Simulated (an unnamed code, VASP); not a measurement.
**Two plane-wave programs on Ni**

```xyz
1
Lattice="0.0000 1.7317 1.7317 1.7317 0.0000 1.7317 1.7317 1.7317 0.0000" Properties=species:S:1:pos:R:3 pbc="T T T"
Ni    0.0000    0.0000    0.0000
```

Alike in both runs: task single point; functional PBE; k mesh 22 × 22 × 22; occupations gaussian, width 0.05 eV; no spin polarisation.

```csv
,VASP,unnamed code
version,VASP 6.6.1,unnamed code
potentials or method,"VASP PAW PBE potentials, release 64 (Ni)","scalar-relativistic, plane waves, PAW"
plane-wave cutoff (eV),600,420
valence electrons in the cell,10,18
```

|  | VASP | unnamed code | unnamed code less VASP |
| --- | --- | --- | --- |
| gap on the k mesh at the Fermi level (eV) | none | none | - |
| pressure (GPa) | 9.0 | 9.2 | +0.21 |

A gap of «none» marks a metal or a gap that the smearing closes. VASP's potentials hold 10 valence electrons a cell and the unnamed code's 18, so a difference there can come from the potentials and not from the codes.

Time and hardware:

|  | VASP | unnamed code |
| --- | --- | --- |
| wall time | not given | 3.3 s |
| run on | 1 core | 1 thread |
| processor | Intel Xeon 8481C | AMD EPYC 7R43 (Zen 3) |
| launch command | `mpirun -np 1 vasp_std > vasp.out` | `dft run input.yaml --threads 1 --pin off --max-ram 2560MiB --backend cpu --events-out ev --progress --plain --runs-dir out` |

Each time is that of a single run on a host shared with other jobs, which can slow it. A time includes anything else that the run computed. The unnamed code was a development build.
